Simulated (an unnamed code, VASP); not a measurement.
## SbMo3: VASP beside the unnamed code

```
Sb Mo
1.0
     5.94642    0.00000    0.00000
    -2.97321    5.14975    0.00000
     0.00000    0.00000    4.77292
Sb Mo
2 6
Direct
  0.33333 0.66667 0.25000
  0.66667 0.33333 0.75000
  0.83300 0.66600 0.25000
  0.16700 0.83300 0.75000
  0.33400 0.16700 0.25000
  0.16700 0.33400 0.75000
  0.83300 0.16700 0.25000
  0.66600 0.83300 0.75000
```

Alike in both runs: task relaxation of cell and atoms; functional PBE; k mesh 3 × 3 × 4; occupations gaussian, width 0.1 eV; no spin polarisation.

```csv
,VASP,unnamed code
version,VASP 6.6.1,unnamed code
potentials or method,"VASP PAW PBE potentials, release 64 (Sb, Mo_sv)","scalar-relativistic, plane waves, PAW"
plane-wave cutoff (eV),600,420
valence electrons in the cell,94,114
```

The unnamed code gave:

```
gap on the k mesh at the Fermi level, each at its own relaxed structure (eV)  : none
relaxed volume (Å³/atom)                                                      : 16.87
relaxed length of the cell vector where the two differ most in proportion (Å) : 4.845
```

**Question.** Which values does VASP return?

**Answer.** gap on the k mesh at the Fermi level, each at its own relaxed structure (eV): none; relaxed volume (Å³/atom): 16.88; relaxed length of the cell vector where the two differ most in proportion (Å): 4.850.

A gap of «none» marks a metal or a gap that the smearing closes. VASP's potentials hold 94 valence electrons a cell and the unnamed code's 114, so a difference there can come from the potentials and not from the codes.

The k mesh is coarse, so the values compare programs but aren't converged. Neither program's run includes spin-orbit coupling.

Time and hardware:

|  | VASP | unnamed code |
| --- | --- | --- |
| wall time | not given | 41 s |
| run on | 1 core | 1 thread |
| processor | Intel Xeon 6975P-C (Granite Rapids) | Arm Neoverse V2 |
| launch command | `mpirun -np 1 vasp_std > vasp.out` | `dft run input.yaml --threads 1 --pin off --max-ram 2560MiB --backend cpu --events-out ev --progress --plain --runs-dir out` |

Each run was timed once on a host shared with other jobs, which can slow it. The unnamed code's time covers its whole relaxation, of 7 steps. The unnamed code was a development build.
